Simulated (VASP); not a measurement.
# Ga2PN (R3m) in VASP: single point with PBEsol

Aim: the single point of Ga2PN with PBEsol.

Everything below comes from runs of VASP 6.6.1. Logs are shortened: lines on timing, memory, paths and dates and some standing lists are left out, and cuts for length are marked.

### Step 1. The cell of the first run

The structure is trigonal, space group R3m (No. 160). Conventional cell: a = 3.512 Å, b = 3.512 Å, c = 34.841 Å, α = 90.00°, β = 90.00°, γ = 120.00°. Within 2.8 Å of Ga (site symmetry 3m) lie 3 N at 2.10 Å and 1 P at 2.35 Å. Ga (site symmetry 3m) has 4 N at 1.95 to 2.10 Å within 2.6 Å. Ga (site symmetry 3m) has 1 N at 1.95 Å and 3 P at 2.26 Å within 2.6 Å. Within 3.0 Å of Ga (site symmetry 3m) lie 4 P at 2.25 to 2.31 Å. Within 2.6 Å of N (site symmetry 3m) lie 4 Ga at 1.95 to 2.10 Å. Within 2.6 Å of N (site symmetry 3m) lie 4 Ga at 1.95 to 2.10 Å. Within 3.0 Å of P (site symmetry 3m) lie 4 Ga at 2.26 to 2.31 Å. Within 3.0 Å of P (site symmetry 3m) lie 4 Ga at 2.25 to 2.35 Å.

### Step 2. Single point, PBEsol

INCAR

```
  PREC = Accurate
  ENCUT = 600
  EDIFF = 1E-6
  ISMEAR = 0
  SIGMA = 0.1
  LREAL = F
  LASPH = T
  NELM = 120
  ALGO = Normal
  ISIF = 2
  LWAVE = F
  LCHARG = T
  GGA = PS
  LELF = T
  LVHAR = T
  NBANDS = 46
  GGA_COMPAT = F
```

KPOINTS

```
Automatic mesh
0
Gamma
  6 6 6
```

POSCAR

```
Ga2PN
1.0
   -0.0000005296      2.4835424407      2.4835417251
    2.4835424407     -0.0000005296      2.4835417251
   10.0164864355     10.0164864355     -0.0823189994
Ga N P
4 2 2
Direct
   -0.0447435333     -0.0447435333      0.0335576381
    0.0018499680      0.0018499680      0.2486126809
    0.0487969770      0.0487969770      0.4634022176
    0.0029679712      0.0029679712      0.7477741014
    0.2252617810      0.2252617810      0.0810534654
    0.2723545532      0.2723545532      0.2957338622
    0.2686134767      0.2686134767      0.5485399588
    0.2248988062      0.2248988062      0.8313260756
```

Potentials or basis: VASP PAW PBE potentials, release 64 (Ga_d, N, P).

On the command line:

```bash
$ cat potpaw_PBE.64/Ga_d/POTCAR potpaw_PBE.64/N/POTCAR potpaw_PBE.64/P/POTCAR > POTCAR
$ mpirun -np 1 vasp_std > vasp.out
```

OUTCAR:

```text
PREC = Accurate
   ENCUT = 600
   EDIFF = 1E-6
   ISMEAR = 0
   LREAL = F
   LASPH = T
   NELM = 120
   ISIF = 2
   GGA = PS

 ion  position               nearest neighbor table
   1  0.955  0.955  0.034-   5 2.10   5 2.10   5 2.10   8 2.35
   2  0.002  0.002  0.249-   5 1.95   6 2.10   6 2.10   6 2.10
   3  0.049  0.049  0.463-   6 1.95   7 2.26   7 2.26   7 2.26
   4  0.003  0.003  0.748-   8 2.25   8 2.25   8 2.25   7 2.31
   5  0.225  0.225  0.081-   2 1.95   1 2.10   1 2.10   1 2.10
   6  0.272  0.272  0.296-   3 1.95   2 2.10   2 2.10   2 2.10
   7  0.269  0.269  0.549-   3 2.26   3 2.26   3 2.26   4 2.31
   8  0.225  0.225  0.831-   4 2.25   4 2.25   4 2.25   1 2.35

  LATTYP: Found a trigonal (rhomboedric) cell.
 ALAT       =    11.7892735369
 COS(alpha) =     0.9556218424

  Lattice vectors:

 A1 = (   7.5329450540,   5.0494020837,  -7.5329441747)
 A2 = (   5.0494020837,   7.5329450540,  -7.5329441747)
 A3 = (   7.5329445244,   7.5329445244,  -5.0494024496)

Analysis of symmetry for initial positions (statically):
=====================================================================
 Subroutine PRICEL returns:
 Original cell was already a primitive cell.

 Routine SETGRP: Setting up the symmetry group for a
 trigonal (rhombohedral) supercell.

 Subroutine GETGRP returns: Found  6 space group operations
 (whereof  6 operations were pure point group operations)
 out of a pool of 12 trial point group operations.

The static configuration has the point symmetry C_3v.

Analysis of symmetry for dynamics (positions and initial velocities):
=====================================================================
 Subroutine PRICEL returns:
 Original cell was already a primitive cell.

 Routine SETGRP: Setting up the symmetry group for a
 trigonal (rhombohedral) supercell.

 Subroutine GETGRP returns: Found  6 space group operations
 (whereof  6 operations were pure point group operations)
 out of a pool of 12 trial point group operations.

The dynamic configuration has the point symmetry C_3v.

 Subroutine INISYM returns: Found  6 space group operations
 (whereof  6 operations are pure point group operations),
 and found     1 'primitive' translations

----------------------------------------------------------------------------------------

                                     Primitive cell

  volume of cell :     124.0708

  direct lattice vectors                    reciprocal lattice vectors
    -0.000000530  2.483542441  2.483541725    -0.200501391  0.202149182  0.200501492
     2.483542441 -0.000000530  2.483541725     0.202149182 -0.200501391  0.200501492
    10.016486435 10.016486435 -0.082318999     0.049713422  0.049713422 -0.049713426

  length of vectors
     3.512258896  3.512258896 14.165690151     0.348232606  0.348232606  0.086106175

  position of ions in fractional coordinates (direct lattice)
     0.955256467  0.955256467  0.033557638
     0.001849968  0.001849968  0.248612681
     0.048796977  0.048796977  0.463402218
     0.002967971  0.002967971  0.747774101
     0.225261781  0.225261781  0.081053465
     0.272354553  0.272354553  0.295733862
     0.268613477  0.268613477  0.548539959
     0.224898806  0.224898806  0.831326076

  ion indices of the primitive-cell ions
   primitive index   ion index
                 1           1
                 2           2
                 3           3
                 4           4
                 5           5
                 6           6
                 7           7
                 8           8

----------------------------------------------------------------------------------------

 KPOINTS: Automatic mesh

Automatic generation of k-mesh.
 Grid dimensions read from file:
 generate k-points for:    6    6    6

 Generating k-lattice:

  Cartesian coordinates                     Fractional coordinates (reciprocal lattice)
    -0.033416898  0.033691530  0.033416915     0.166666667  0.000000000 -0.000000000
     0.033691530 -0.033416898  0.033416915     0.000000000  0.166666667 -0.000000000
     0.008285570  0.008285570 -0.008285571     0.000000000  0.000000000  0.166666667

  Length of vectors
     0.058038768  0.058038768  0.014351029

  Shift w.r.t. Gamma in fractional coordinates (k-lattice)
     0.000000000  0.000000000  0.000000000

 Subroutine IBZKPT returns following result:
 ===========================================

 Found     32 irreducible k-points:

 Following reciprocal coordinates:
            Coordinates               Weight
  0.000000  0.000000  0.000000      1.000000
  0.166667 -0.000000 -0.000000      6.000000
  0.333333  0.000000 -0.000000      6.000000
  0.500000 -0.000000  0.000000      3.000000
  0.166667  0.166667  0.000000      6.000000
  0.333333  0.166667  0.000000     12.000000
[... 16 lines left out ...]
  0.500000  0.333333  0.166667     12.000000
 -0.333333  0.333333  0.166667      6.000000
 [... further k-points ...]
   k-points           NKPTS =     32   k-points in BZ     NKDIM =     32   number of bands    NBANDS=     46
   number of dos      NEDOS =    301   number of ions     NIONS =      8
   total plane-waves  NPLWV =  94080
   dimension x,y,z NGX =    28 NGY =   28 NGZ =  120
   dimension x,y,z NGXF=    56 NGYF=   56 NGZF=  240
   ions per type =               4   2   2
   NGX,Y,Z   is equivalent  to a cutoff of  13.25, 13.25, 14.08 a.u.
   NGXF,Y,Z  is equivalent  to a cutoff of  26.51, 26.51, 28.17 a.u.
 SYSTEM =  unknown system
   PREC   = accura    normal or accurate (medium, high low for compatibility)
   ISTART =      0    job   : 0-new  1-cont  2-samecut
   ICHARG =      2    charge: 1-file 2-atom 10-const
   ISPIN  =      1    spin polarized calculation?
   LNONCOLLINEAR =      F non collinear calculations
   LSORBIT =      F    spin-orbit coupling
   LASPH  =      T    aspherical Exc in radial PAW
   ENCUT  =  600.0 eV  44.10 Ry    6.64 a.u.   7.01  7.01 28.29*2*pi/ulx,y,z
   NELM   =    120;   NELMIN=  2; NELMDL= -5     # of ELM steps
   EDIFF  = 0.1E-05   stopping-criterion for ELM
   LREAL  =      F    real-space projection
   EDIFFG = 0.1E-04   stopping-criterion for IOM
   NSW    =      0    number of steps for IOM
   IBRION =     -1    ionic relax: 0-MD 1-quasi-New 2-CG
   NFREE  =      0    steps in history (QN), initial steepest desc. (CG)
   ISIF   =      2    stress and relaxation
   ISYM   =      2    0-nonsym 1-usesym 2-fastsym
   POTIM  = 0.5000    time-step for ionic-motion
   TEBEG  =    0.0;   TEEND  =   0.0 temperature during run
   PSTRESS=    0.0 pullay stress
   NELECT =      72.0000    total number of electrons
   NUPDOWN=      -1.0000    fix difference up-down
   EMIN   =  10.00;   EMAX   =-10.00  energy-range for DOS
   EFERMI =   0.00;   METHOD = LEGACY
   ISMEAR =     0;   SIGMA  =   0.10  broadening in eV -4-tet -1-fermi 0-gaus
   EFERMI_NEDOS =   21; number of points for ismear=-14 and -15
   IALGO  =     38    algorithm
   IMIX   =      4    mixing-type and parameters
     AMIX     =   0.40;   BMIX     =  1.00
     AMIX_MAG =   1.60;   BMIX_MAG =  1.00
  volume/ion in A,a.u.               =      15.51       104.66
  Fermi-wavevector in a.u.,A,eV,Ry     =   1.365513  2.580445 25.369773  1.864626
  Thomas-Fermi vector in A             =   2.491735
   LORBIT       =      0    0 simple, 1 ext, 2 COOP (PROOUT), +10 PAW based schemes
   GGA     = PS    functional components
   LHFCALC =     F    Hartree Fock is set to
   AEXX    =    0.0000 exact exchange contribution
   IVDW    =     0    specifies the selected vdW correction
   LEPSILON=     F    determine dielectric tensor
   LRPA    =     F    only Hartree local field effects (RPA)
 non-spin polarized calculation
 Gauss-broadening in eV      SIGMA  =   0.10
  energy-cutoff  :      600.00
  volume of cell :      124.07
 maximum number of plane-waves:      4160
   NGX = 13   NGY = 13   NGZ = 57

 number of electron      72.0000000 magnetization

 Free energy of the ion-electron system (eV)
  ---------------------------------------------------
  ext. energy  EPLUGINS =         0.00000000
  ---------------------------------------------------
  free energy    TOTEN  =       -44.05012467 eV

  energy without entropy =      -44.04682193  energy(sigma->0) =      -44.04847330

 E-fermi :   6.1875     XC(G=0): -10.8583

 val. band max:        6.1847133634   @ k =   0.0000   0.0000   0.3333
 cond. band min:       6.1940275079   @ k =   0.0000   0.0000   0.1667
 fundamental gap:      0.0093141445
 Fermi energy:         6.1875229600

 k-point     1 :       0.0000    0.0000    0.0000
  band No.  band energies     occupation
      1     -10.5578      2.00000
      2     -10.3616      2.00000
      3      -9.4627      2.00000
      4      -9.4471      2.00000
      5      -9.4471      2.00000
      6      -9.3529      2.00000
[... 38 lines left out ...]
     45      11.2594      0.00000
     46      12.0035      0.00000

 k-point     2 :       0.1667   -0.0000   -0.0000
  band No.  band energies     occupation
      1     -10.4737      2.00000
      2     -10.3250      2.00000
      3      -9.4938      2.00000
      4      -9.4312      2.00000
      5      -9.3786      2.00000
      6      -9.3450      2.00000
[... 38 lines left out ...]
     45      11.6908      0.00000
     46      12.1412      0.00000

 k-point     3 :       0.3333    0.0000   -0.0000
  band No.  band energies     occupation
      1     -10.3780      2.00000
      2     -10.2670      2.00000
      3      -9.4930      2.00000
      4      -9.4120      2.00000
      5      -9.3825      2.00000
      6      -9.3179      2.00000
[... 1018 lines left out ...]
     45      11.5784      0.00000
     46      12.1429      0.00000

 k-point    24 :      -0.3333    0.3333    0.1667
  band No.  band energies     occupation
      1     -10.3433      2.00000
      2     -10.2330      2.00000
      3      -9.4838      2.00000
      4      -9.4233      2.00000
      5      -9.3671      2.00000
      6      -9.3182      2.00000
[... 38 lines left out ...]
     45      12.6697      0.00000
     46      13.2489      0.00000

 [... further k-points ...]

------------------------ aborting loop because EDIFF is reached ----------------------------------------

  FORCE on cell =-STRESS in cart. coord.  units (eV):
  Direction    XX          YY          ZZ          XY          YZ          ZX
  --------------------------------------------------------------------------------------
  -------------------------------------------------------------------------------------
  Total       -0.1291280     -0.1291280     -0.1291280     -0.0788335      0.0788335      0.0788335
  in kB       -1.6674834     -1.6674834     -1.6674829     -1.0180098      1.0180100      1.0180100
  external PRESSURE =      -1.6674832 kB  Pullay stress =       0.0000000 kB

 VOLUME and BASIS-vectors are now :
 -----------------------------------------------------------------------------
  energy-cutoff  :      600.00
  volume of cell :      124.07
      direct lattice vectors                 reciprocal lattice vectors
    -0.000000530  2.483542441  2.483541725    -0.200501391  0.202149182  0.200501492
     2.483542441 -0.000000530  2.483541725     0.202149182 -0.200501391  0.200501492
    10.016486435 10.016486435 -0.082318999     0.049713422  0.049713422 -0.049713426

 POSITION                                       TOTAL-FORCE (eV/Angst)
 -----------------------------------------------------------------------------------
      2.70855      2.70855      4.74208        -0.032814     -0.032814      0.032814
      2.49482      2.49482     -0.01128        -0.012796     -0.012796      0.012796
      4.76285      4.76285      0.20423         0.037812      0.037812     -0.037812
      7.49744      7.49744     -0.04681         0.017502      0.017502     -0.017502
      1.37132      1.37132      1.11222         0.023910      0.023910     -0.023910
      3.63862      3.63862      1.32846         0.000698      0.000698     -0.000698
      6.16156      6.16156      1.28907        -0.023495     -0.023495      0.023495
      8.88551      8.88551      1.04866        -0.010819     -0.010819      0.010819
 -----------------------------------------------------------------------------------
    total drift:                                0.000240      0.000240      0.001611

  FREE ENERGIE OF THE ION-ELECTRON SYSTEM (eV)
  ---------------------------------------------------
  free  energy   TOTEN  =       -44.0501246702 eV

  energy  without entropy=      -44.0468219274  energy(sigma->0) =      -44.04847330
```

Wall time 7.7 min (1 thread of Intel Xeon 8481C, shared host); peak memory 0.4 GiB.

What came out:

```yaml
Free_energy: -44.0501 eV
Pressure: -0.2 GPa
Largest_force: 0.065 eV/Å
Band_gap_on_the_k_mesh: zero (bands 36 and 37 overlap by 0.02 eV)
```

Forces in eV/Å, atoms in the order of the input:
```
Ga  -0.033 -0.033  0.033
Ga  -0.013 -0.013  0.013
Ga   0.038  0.038 -0.038
Ga   0.018  0.018 -0.018
N    0.024  0.024 -0.024
N    0.001  0.001 -0.001
P   -0.023 -0.023  0.023
P   -0.011 -0.011  0.011
```

Stress tensor (GPa, compression positive):
```
-0.17 -0.10  0.10
-0.10 -0.17  0.10
 0.10  0.10 -0.17
```

Caveat: semilocal functionals underestimate gaps, and a narrow one can read as zero; the PAW data sets were made with another functional, which shifts forces and pressure a little.
